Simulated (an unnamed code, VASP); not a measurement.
## C in VASP and in the unnamed code

```
C
1.0
     0.00000    1.76572    1.76572
     1.76572    0.00000    1.76572
     1.76572    1.76572    0.00000
C
2
Direct
  0.00000 0.00000 0.00000
  0.25000 0.25000 0.25000
```

Alike in both runs: functional LDA; k mesh 12 × 12 × 12; occupations gaussian, width 0.02 eV; no spin polarisation.

The unnamed code relaxed the structure, and its values are those at the end. VASP's run is a single point on that final structure, the one shown.

|  | VASP | unnamed code |
| --- | --- | --- |
| version | VASP 6.6.1 | unnamed code |
| potentials or method | VASP PAW LDA potentials, release 64 (C), cutoff 600 eV | scalar-relativistic, plane waves, PAW |
| valence electrons in the cell | 8 | 8 |

The unnamed code gave:

| Quantity | Value |
| --- | --- |
| gap on the k mesh at the Fermi level (eV) | 4.20 |
| least direct gap on the mesh (eV) | 5.62 |
| pressure (GPa) | 0.0 |

Question: Which values does VASP return?

Answer: gap on the k mesh at the Fermi level (eV): 4.20; least direct gap on the mesh (eV): 5.63; pressure (GPa): 0.9.

LDA's correlation is that of Perdew and Zunger in VASP and of Perdew and Wang (1992) in the unnamed code.

Cost of the runs:

|  | VASP | unnamed code |
| --- | --- | --- |
| wall time | not given | 0.75 s |
| run on | 1 core | 4 threads |
| processor | AMD EPYC 7R13 | Arm Neoverse V2 |
| launch command | `mpirun -np 1 vasp_std > vasp.out` | `dft run input.yaml --threads 4 --pin off --max-ram 10240MiB --backend cpu --events-out ev --progress --plain --runs-dir out` |

Each run was timed once on a host shared with other jobs, which can slow it. The unnamed code's time covers its whole relaxation, of 4 steps. The unnamed code was a development build. These times show the scale of the cost.
